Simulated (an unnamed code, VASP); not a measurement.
## One calculation of CsCd2, two programs

File INCAR:

```
PREC = Accurate ; ENCUT = 600
EDIFF = 1E-6 ; ISMEAR = 0
SIGMA = 0.1 ; LREAL = F
LASPH = T ; NELM = 80
ALGO = Fast ; ISIF = 3
LWAVE = F ; LCHARG = F
GGA = PE ; IBRION = 2
NSW = 100 ; EDIFFG = -0.01
```

KPOINTS

```
regular mesh
0
Gamma
  8 8 8
```

Contents of POSCAR:

```
CsCd2
1.0
    0.0000000000      4.8469245718      4.8469245718
    4.8469245718      0.0000000000      4.8469245718
    4.8469245718      4.8469245718      0.0000000000
Cs Cd
2 4
Direct
    0.0000000000      0.0000000000      0.0000000000
    0.2500000000      0.2500000000      0.2500000000
    0.6250000000      0.6250000000      0.6250000000
    0.1250000000      0.6250000000      0.6250000000
    0.6250000000      0.6250000000      0.1250000000
    0.6250000000      0.1250000000      0.6250000000
```

Input for the unnamed code:

```yaml
crystal:
  lattice:
    - [0.0, 4.8469245718, 4.8469245718]
    - [4.8469245718, 0.0, 4.8469245718]
    - [4.8469245718, 4.8469245718, 0.0]
  atoms:
    - { symbol: Cs, position: [0.0, 0.0, 0.0] }
    - { symbol: Cs, position: [0.25, 0.25, 0.25] }
    - { symbol: Cd, position: [0.625, 0.625, 0.625] }
    - { symbol: Cd, position: [0.125, 0.625, 0.625] }
    - { symbol: Cd, position: [0.625, 0.625, 0.125] }
    - { symbol: Cd, position: [0.625, 0.125, 0.625] }
basis:
  ecutwfc: 420
kpoints:
  mp_grid: { grid: [8, 8, 8] }
hamiltonian:
  xc: pbe
scf:
  occupations: { method: gaussian, width: 0.1 }
output:
  forces: true
  stress: true
  eigenvalues: true
relax:
  adjacent_minimum: "off"
  f_tol: 0.01
  max_steps: 80
  cell: { stress_tol: 0.05 }
```

Alike in both runs: task relaxation of cell and atoms; functional PBE; k mesh 8 × 8 × 8; occupations gaussian, width 0.1 eV; no spin polarisation.

|  | VASP | unnamed code |
| --- | --- | --- |
| version | VASP 6.6.1 | unnamed code |
| potentials or method | VASP PAW PBE potentials, release 64 (Cs_sv, Cd) | scalar-relativistic, plane waves, PAW |
| plane-wave cutoff (eV) | 600 | 420 |
| valence electrons in the cell | 66 | 98 |

|  | VASP | unnamed code | unnamed code less VASP |
| --- | --- | --- | --- |
| gap on the k mesh at the Fermi level, each at its own relaxed structure (eV) | none | none | - |
| relaxed volume (Å³/atom) | 37.96 | 37.96 | 0.000 |
| relaxed length of the cell vector where the two differ most in proportion (Å) | 6.855 | 6.855 | 0.0000 |

A gap of «none» marks a metal or a gap that the smearing closes. VASP's potentials hold 66 valence electrons a cell and the unnamed code's 98, so a difference there can come from the potentials and not from the codes.

Spin-orbit coupling is off throughout. Noted on VASP's run: the relaxation stopped at its first step, so nothing moved.

Time and hardware:

- unnamed code: 50 s of wall time on 1 thread of an Arm Neoverse V1, started by `dft run input.yaml --threads 1 --pin off --max-ram 2560MiB --backend cpu --events-out ev --progress --plain --runs-dir out`.

Each time is that of a single run on a host shared with other jobs, which can slow it. The unnamed code's time covers its whole relaxation, of 2 steps. The unnamed code was a development build. These times show the scale of the cost.
